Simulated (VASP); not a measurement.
# MgC2 (P4_2/mnm) in VASP: single point with PBEsol

Aim: the single point of MgC2 with PBEsol.

All numbers are computed with VASP 6.6.1; they aren't measurements. Logs are shortened: lines on timing, memory, paths and dates and some standing lists are left out, and cuts for length are marked.

### 1 The cell of the first run

The structure is tetragonal, space group P4_2/mnm (No. 136). The conventional cell has a = 3.923 Å, b = 3.923 Å, c = 4.910 Å, α = 90.00°, β = 90.00°, γ = 90.00°. Mg (site symmetry mmm) has 10 C at 2.15 to 2.84 Å within 2.9 Å. C (site symmetry m2m) has 1 C at 1.25 Å within 1.7 Å.

### 2 Single point, PBEsol

Input file INCAR:

```
SYSTEM = MgC2
  PREC = Accurate
  ENCUT = 600
  EDIFF = 1E-6
  ISMEAR = 0
  SIGMA = 0.02
  LREAL = .False.
  LASPH = .True.
  NELM = 120
  ALGO = Normal
  ISIF = 2
  LWAVE = .False.
  LCHARG = .False.
  GGA = PS
  NBANDS = 19
  GGA_COMPAT = .False.
```

Input file KPOINTS:

```
Automatic mesh
0
Gamma
  4 4 4
  0 0 0
```

Input file POSCAR:

```
MgC2
1.0
    3.9231978168      0.0000000000      0.0000000000
    0.0000000000      3.9231978168      0.0000000000
    0.0000000000      0.0000000000      4.9095254172
Mg C
2 4
Direct
    0.5000000000      0.5000000000      0.0000000000
    0.0000000000      0.0000000000      0.5000000000
    0.8871304217      0.8871304217      0.0000000000
    0.6128695783      0.3871304217      0.5000000000
    0.1128695783      0.1128695783      0.0000000000
    0.3871304217      0.6128695783      0.5000000000
```

Potentials or basis: VASP PAW PBE potentials, release 64 (Mg, C).

Run with:

```bash
$ cat potpaw_PBE.64/Mg/POTCAR potpaw_PBE.64/C/POTCAR > POTCAR
$ mpirun -np 1 vasp_std > vasp.out
```

OUTCAR:

```text
SYSTEM = MgC2
   PREC = Accurate
   ENCUT = 600
   EDIFF = 1E-6
   ISMEAR = 0
   LREAL = .False.
   LASPH = .True.
   NELM = 120
   ISIF = 2
   GGA = PS

 ion  position               nearest neighbor table
   1  0.500  0.500  0.000-   3 2.15   5 2.15   4 2.53   6 2.53   4 2.53   6 2.53   5 2.84   5 2.84
                             3 2.84   3 2.84
   2  0.000  0.000  0.500-   4 2.15   6 2.15   5 2.53   3 2.53   3 2.53   5 2.53   4 2.84   6 2.84
                             4 2.84   6 2.84
   3  0.887  0.887  0.000-   5 1.25   1 2.15   2 2.53   2 2.53   1 2.84   1 2.84
   4  0.613  0.387  0.500-   6 1.25   2 2.15   1 2.53   1 2.53   2 2.84   2 2.84
   5  0.113  0.113  0.000-   3 1.25   1 2.15   2 2.53   2 2.53   1 2.84   1 2.84
   6  0.387  0.613  0.500-   4 1.25   2 2.15   1 2.53   1 2.53   2 2.84   2 2.84

  LATTYP: Found a simple tetragonal cell.
 ALAT       =     3.9231978168
 C/A-ratio  =     1.2514090919

  Lattice vectors:

 A1 = (   3.9231978168,   0.0000000000,   0.0000000000)
 A2 = (   0.0000000000,   3.9231978168,   0.0000000000)
 A3 = (   0.0000000000,   0.0000000000,   4.9095254172)

Analysis of symmetry for initial positions (statically):
=====================================================================
 Subroutine PRICEL returns:
 Original cell was already a primitive cell.

 Routine SETGRP: Setting up the symmetry group for a
 simple tetragonal supercell.

 Subroutine GETGRP returns: Found 16 space group operations
 (whereof  8 operations were pure point group operations)
 out of a pool of 16 trial point group operations.

The static configuration has the point symmetry D_2h.
 The point group associated with its full space group is D_4h.

Analysis of symmetry for dynamics (positions and initial velocities):
=====================================================================
 Subroutine PRICEL returns:
 Original cell was already a primitive cell.

 Routine SETGRP: Setting up the symmetry group for a
 simple tetragonal supercell.

 Subroutine GETGRP returns: Found 16 space group operations
 (whereof  8 operations were pure point group operations)
 out of a pool of 16 trial point group operations.

The dynamic configuration has the point symmetry D_2h.
 The point group associated with its full space group is D_4h.

 Subroutine INISYM returns: Found 16 space group operations
 (whereof  8 operations are pure point group operations),
 and found     1 'primitive' translations

----------------------------------------------------------------------------------------

                                     Primitive cell

  volume of cell :      75.5649

  direct lattice vectors                    reciprocal lattice vectors
     3.923197817  0.000000000  0.000000000     0.254894106  0.000000000  0.000000000
     0.000000000  3.923197817  0.000000000     0.000000000  0.254894106  0.000000000
     0.000000000  0.000000000  4.909525417     0.000000000  0.000000000  0.203685675

  length of vectors
     3.923197817  3.923197817  4.909525417     0.254894106  0.254894106  0.203685675

  position of ions in fractional coordinates (direct lattice)
     0.500000000  0.500000000  0.000000000
     0.000000000  0.000000000  0.500000000
     0.887130422  0.887130422  0.000000000
     0.612869578  0.387130422  0.500000000
     0.112869578  0.112869578  0.000000000
     0.387130422  0.612869578  0.500000000

  ion indices of the primitive-cell ions
   primitive index   ion index
                 1           1
                 2           2
                 3           3
                 4           4
                 5           5
                 6           6

----------------------------------------------------------------------------------------

 KPOINTS: Automatic mesh

Automatic generation of k-mesh.
 Grid dimensions read from file:
 generate k-points for:    4    4    4

 Generating k-lattice:

  Cartesian coordinates                     Fractional coordinates (reciprocal lattice)
     0.063723526  0.000000000  0.000000000     0.250000000  0.000000000  0.000000000
     0.000000000  0.063723526  0.000000000     0.000000000  0.250000000  0.000000000
     0.000000000  0.000000000  0.050921419     0.000000000  0.000000000  0.250000000

  Length of vectors
     0.063723526  0.063723526  0.050921419

  Shift w.r.t. Gamma in fractional coordinates (k-lattice)
     0.000000000  0.000000000  0.000000000

 Subroutine IBZKPT returns following result:
 ===========================================

 Found     18 irreducible k-points:

 Following reciprocal coordinates:
            Coordinates               Weight
  0.000000  0.000000  0.000000      1.000000
  0.250000  0.000000  0.000000      4.000000
  0.500000  0.000000  0.000000      2.000000
  0.250000  0.250000  0.000000      4.000000
  0.500000  0.250000  0.000000      4.000000
  0.500000  0.500000  0.000000      1.000000
[... 10 lines left out ...]
  0.500000  0.250000  0.500000      4.000000
  0.500000  0.500000  0.500000      1.000000
   k-points           NKPTS =     18   k-points in BZ     NKDIM =     18   number of bands    NBANDS=     19
   number of dos      NEDOS =    301   number of ions     NIONS =      6
   total plane-waves  NPLWV =  40960
   dimension x,y,z NGX =    32 NGY =   32 NGZ =   40
   dimension x,y,z NGXF=    64 NGYF=   64 NGZF=   80
   ions per type =               2   4
   NGX,Y,Z   is equivalent  to a cutoff of  13.56, 13.56, 13.54 a.u.
   NGXF,Y,Z  is equivalent  to a cutoff of  27.12, 27.12, 27.09 a.u.
 SYSTEM =  MgC2
   PREC   = accura    normal or accurate (medium, high low for compatibility)
   ISTART =      0    job   : 0-new  1-cont  2-samecut
   ICHARG =      2    charge: 1-file 2-atom 10-const
   ISPIN  =      1    spin polarized calculation?
   LNONCOLLINEAR =      F non collinear calculations
   LSORBIT =      F    spin-orbit coupling
   LASPH  =      T    aspherical Exc in radial PAW
   ENCUT  =  600.0 eV  44.10 Ry    6.64 a.u.   7.84  7.84  9.81*2*pi/ulx,y,z
   NELM   =    120;   NELMIN=  2; NELMDL= -5     # of ELM steps
   EDIFF  = 0.1E-05   stopping-criterion for ELM
   LREAL  =      F    real-space projection
   EDIFFG = 0.1E-04   stopping-criterion for IOM
   NSW    =      0    number of steps for IOM
   IBRION =     -1    ionic relax: 0-MD 1-quasi-New 2-CG
   NFREE  =      0    steps in history (QN), initial steepest desc. (CG)
   ISIF   =      2    stress and relaxation
   ISYM   =      2    0-nonsym 1-usesym 2-fastsym
   POTIM  = 0.5000    time-step for ionic-motion
   TEBEG  =    0.0;   TEEND  =   0.0 temperature during run
   PSTRESS=    0.0 pullay stress
   NELECT =      20.0000    total number of electrons
   NUPDOWN=      -1.0000    fix difference up-down
   EMIN   =  10.00;   EMAX   =-10.00  energy-range for DOS
   EFERMI =   0.00;   METHOD = LEGACY
   ISMEAR =     0;   SIGMA  =   0.02  broadening in eV -4-tet -1-fermi 0-gaus
   EFERMI_NEDOS =   21; number of points for ismear=-14 and -15
   IALGO  =     38    algorithm
   IMIX   =      4    mixing-type and parameters
     AMIX     =   0.40;   BMIX     =  1.00
     AMIX_MAG =   1.60;   BMIX_MAG =  1.00
  volume/ion in A,a.u.               =      12.59        84.99
  Fermi-wavevector in a.u.,A,eV,Ry     =   1.051102  1.986295 15.031926  1.104815
  Thomas-Fermi vector in A             =   2.186132
   LORBIT       =      0    0 simple, 1 ext, 2 COOP (PROOUT), +10 PAW based schemes
   GGA     = PS    functional components
   LHFCALC =     F    Hartree Fock is set to
   AEXX    =    0.0000 exact exchange contribution
   IVDW    =     0    specifies the selected vdW correction
   LEPSILON=     F    determine dielectric tensor
   LRPA    =     F    only Hartree local field effects (RPA)
 non-spin polarized calculation
 Gauss-broadening in eV      SIGMA  =   0.02
  energy-cutoff  :      600.00
  volume of cell :       75.56
 maximum number of plane-waves:      2540
 NGX is ok and might be reduce to    32

 number of electron      20.0000001 magnetization

 Free energy of the ion-electron system (eV)
  ---------------------------------------------------
  ext. energy  EPLUGINS =         0.00000000
  ---------------------------------------------------
  free energy    TOTEN  =       -39.11952140 eV

  energy without entropy =      -39.11952140  energy(sigma->0) =      -39.11952140

 E-fermi :   1.3458     XC(G=0):  -9.8102

 val. band max:        1.2481941254   @ k =   0.5000   0.5000   0.5000
 cond. band min:       3.5923319819   @ k =   0.0000   0.0000   0.0000
 fundamental gap:      2.3441378565
 Fermi energy:         1.3457629116

 k-point     1 :       0.0000    0.0000    0.0000
  band No.  band energies     occupation
      1     -11.7734      2.00000
      2     -10.8177      2.00000
      3      -2.4085      2.00000
      4      -1.8479      2.00000
      5      -1.8103      2.00000
      6      -1.8103      2.00000
[... 11 lines left out ...]
     18      12.2172      0.00000
     19      12.8901      0.00000

 k-point     2 :       0.2500    0.0000    0.0000
  band No.  band energies     occupation
      1     -11.5683      2.00000
      2     -10.8701      2.00000
      3      -2.7086      2.00000
      4      -2.6894      2.00000
      5      -2.0170      2.00000
      6      -1.2338      2.00000
[... 11 lines left out ...]
     18      11.3936      0.00000
     19      12.2301      0.00000

 k-point     3 :       0.5000    0.0000    0.0000
  band No.  band energies     occupation
      1     -11.1407      2.00000
      2     -11.1407      2.00000
      3      -3.2662      2.00000
      4      -3.2662      2.00000
      5      -0.9729      2.00000
      6      -0.9729      2.00000
[... 302 lines left out ...]
      1     -11.0151      2.00000
      2     -11.0151      2.00000
      3      -3.4930      2.00000
      4      -3.4930      2.00000
      5      -1.6397      2.00000
      6      -1.6397      2.00000
[... 11 lines left out ...]
     18      11.3850      0.00000
     19      13.1427      0.00000

 k-point    18 :       0.5000    0.5000    0.5000
  band No.  band energies     occupation
      1     -10.9380      2.00000
      2     -10.9380      2.00000
      3      -3.2056      2.00000
      4      -3.2056      2.00000
      5      -1.6102      2.00000
      6      -1.6102      2.00000
[... 11 lines left out ...]
     18      11.8060      0.00000
     19      11.8084      0.00000

------------------------ aborting loop because EDIFF is reached ----------------------------------------

  FORCE on cell =-STRESS in cart. coord.  units (eV):
  Direction    XX          YY          ZZ          XY          YZ          ZX
  --------------------------------------------------------------------------------------
  -------------------------------------------------------------------------------------
  Total        0.0639694      0.0639694     -0.1340194     -0.0000000      0.0000000      0.0000000
  in kB        1.3563225      1.3563225     -2.8415695     -0.0000000      0.0000000      0.0000000
  external PRESSURE =      -0.0429749 kB  Pullay stress =       0.0000000 kB

 VOLUME and BASIS-vectors are now :
 -----------------------------------------------------------------------------
  energy-cutoff  :      600.00
  volume of cell :       75.56
      direct lattice vectors                 reciprocal lattice vectors
     3.923197817  0.000000000  0.000000000     0.254894106  0.000000000  0.000000000
     0.000000000  3.923197817  0.000000000     0.000000000  0.254894106  0.000000000
     0.000000000  0.000000000  4.909525417     0.000000000  0.000000000  0.203685675

 POSITION                                       TOTAL-FORCE (eV/Angst)
 -----------------------------------------------------------------------------------
      1.96160      1.96160      0.00000         0.000000      0.000000      0.000000
      0.00000      0.00000      2.45476         0.000000      0.000000      0.000000
      3.48039      3.48039      0.00000        -0.119163     -0.119163      0.000000
      2.40441      1.51879      2.45476         0.119163     -0.119163      0.000000
      0.44281      0.44281      0.00000         0.119163      0.119163      0.000000
      1.51879      2.40441      2.45476        -0.119163      0.119163      0.000000
 -----------------------------------------------------------------------------------
    total drift:                                0.000000      0.000000     -0.000000

  FREE ENERGIE OF THE ION-ELECTRON SYSTEM (eV)
  ---------------------------------------------------
  free  energy   TOTEN  =       -39.1195214034 eV

  energy  without entropy=      -39.1195214034  energy(sigma->0) =      -39.11952140
```

Run time: 29 s. Hardware: 1 thread of Intel Xeon 8481C, shared host; peak memory 0.2 GiB.

What came out:

```yaml
Free_energy: -39.1195 eV
Pressure: 0.0 GPa
Largest_force: 0.169 eV/Å
Band_gap_on_the_k_mesh: 2.34 eV (least direct gap 2.76 eV)
```

Forces in eV/Å, atoms in the order of the input:
```
Mg   0.000  0.000  0.000
Mg   0.000  0.000  0.000
C   -0.119 -0.119  0.000
C    0.119 -0.119  0.000
C    0.119  0.119  0.000
C   -0.119  0.119  0.000
```

Stress tensor (GPa, compression positive):
```
 0.14  0.00  0.00
 0.00  0.14  0.00
 0.00  0.00 -0.28
```

Levels at points of the mesh, in eV from the valence-band top:
```csv
k point,band 6,band 7,band 8,band 9,band 10,band 11,band 12,band 13,band 14,band 15
"(0.00, 0.00, 0.00)",-3.06,-1.37,-0.51,-0.41,-0.41,2.34,5.19,5.48,5.48,7.00
"(0.50, 0.00, 0.00)",-2.22,-1.75,-1.75,-0.32,-0.32,5.27,5.27,5.39,5.39,7.73
"(0.50, 0.50, 0.00)",-1.84,-1.81,-1.81,-1.02,-1.02,3.74,3.74,6.68,6.68,8.10
"(0.00, 0.00, 0.50)",-2.86,-0.83,-0.83,-0.34,-0.34,3.47,3.47,5.66,5.66,9.20
"(0.50, 0.00, 0.50)",-1.60,-1.38,-1.38,-0.76,-0.76,3.93,3.93,6.42,6.42,9.46
"(0.50, 0.50, 0.50)",-2.86,-2.77,-2.77,0.00,0.00,5.17,5.17,7.81,7.81,8.12
```

Caveat: the PAW data sets were made with another functional, which shifts forces and pressure a little.
